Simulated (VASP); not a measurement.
W, 14 atoms in the cell. The cell holds a slab with vacuum, 14 atoms: a = 2.827 Å, b = 6.925 Å, c = 25.609 Å, α = 90.00°, β = 90.00°, γ = 90.00°. 

```yaml
Program: VASP 6.6.1
Task: single point
Functional: PBEsol
Potentials_or_basis: VASP PAW PBE potentials, release 64 (W_sv)
Cutoff: 520 eV
k_mesh: 12 × 5 × 1
Occupations: gaussian, width 0.1 eV
Spin: no spin polarisation
Dipole_correction: yes
Further_INCAR_settings: ALGO = Normal; EDIFF = 1e-06; NBANDS = 111
```

Potentials or basis: VASP PAW PBE potentials, release 64 (W_sv).

The run is started by

```bash
$ cat potpaw_PBE.64/W_sv/POTCAR > POTCAR
$ mpirun -np 4 vasp_std > vasp.out
```

Hardware: 4 MPI ranks on Intel(R) Xeon(R) Platinum 8259CL CPU @ 2.50GHz (Skylake/Cascade Lake), on a shared host.

Q: Estimate the wall time of this run.

A: Wall time 25 min on 4 MPI ranks on Intel(R) Xeon(R) Platinum 8259CL CPU @ 2.50GHz (Skylake/Cascade Lake), on a shared host, peak memory 1.1 GiB a rank. Counts: scf iterations 35, k points 21.
